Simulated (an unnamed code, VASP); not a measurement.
**Si2Mo in VASP and in the unnamed code**

File INCAR:

```
SYSTEM = Si2Mo
  PREC = Accurate
  ENCUT = 520
  EDIFF = 1E-6
  ISMEAR = 0
  SIGMA = 0.15
  LREAL = .False.
  LASPH = .True.
  NELM = 60
  ALGO = Normal
  ISIF = 2
  LWAVE = .False.
  LCHARG = .False.
  GGA = PE
  NBANDS = 18
```

Contents of KPOINTS:

```
regular mesh
0
Gamma
  18 18 18
  0 0 0
```

Contents of POSCAR:

```
Si2Mo
1.0
   -1.5441464357      1.5441464357      3.9366136217
    1.5441464357     -1.5441464357      3.9366136217
    1.5441464357      1.5441464357     -3.9366136217
Si Mo
2 1
Direct
    0.3350971189      0.3104466071     -0.0246505118
    0.6649028811      0.6895533929      0.0246505118
    0.0000000000      0.0000000000      0.0000000000
```

Input for the unnamed code:

```yaml
crystal:
  lattice:
    - [-1.5441464357, 1.5441464357, 3.9366136217]
    - [1.5441464357, -1.5441464357, 3.9366136217]
    - [1.5441464357, 1.5441464357, -3.9366136217]
  atoms:
    - { symbol: Si, position: [0.3350971189, 0.3104466071, -0.0246505118] }
    - { symbol: Si, position: [0.6649028811, 0.6895533929, 0.0246505118] }
    - { symbol: Mo, position: [0.0, 0.0, 0.0] }
basis:
  ecutwfc: 420
kpoints:
  mp_grid: { grid: [18, 18, 18] }
hamiltonian:
  xc: pbe
  pseudopotentials: { kind: paw, paw: { folder: soft_1 } }
scf:
  occupations: { method: gaussian, width: 0.15 }
output:
  forces: true
  stress: true
  eigenvalues: true
  write_density: true
  write_potential: true
  elf: true
  volumetric_format: npy
```

Change from the starting cell: mode 7 frozen in at -0.079 Å, equal normal strain along x and y -0.0400.

Alike in both runs: task single point; functional PBE; k mesh 18 × 18 × 18; occupations gaussian, width 0.15 eV; no spin polarisation.

|  | VASP | unnamed code |
| --- | --- | --- |
| version | VASP 6.6.1 | unnamed code |
| potentials or method | VASP PAW PBE potentials, release 64 (Si, Mo_sv) | scalar-relativistic, plane waves, PAW |
| plane-wave cutoff (eV) | 520 | 420 |
| valence electrons in the cell | 22 | 22 |

|  | VASP | unnamed code | unnamed code less VASP |
| --- | --- | --- | --- |
| gap on the k mesh at the Fermi level (eV) | none | none | - |
| pressure (GPa) | 20.8 | 20.6 | -0.18 |
| traceless stress, the component that is largest in VASP (GPa) | -10.14 | -10.11 | +0.027 |
| rms of the force components (eV/Å) | 0.528 | 0.528 | +0.0002 |

Atom by atom the forces differ by 0.004 eV/Å (rms over components). A gap of «none» marks a metal or a gap that the smearing closes.

Cost of the runs:

- unnamed code: 30 s of wall time on 2 threads of an Arm Neoverse V2, started by `dft run input.yaml --threads 2 --pin off --max-ram 4096MiB --backend cpu --events-out ev --progress --plain --runs-dir out`.

Each run was timed once on a host shared with other jobs, which can slow it. A time includes anything else that the run computed. The unnamed code was a development build. These times show the scale of the cost.
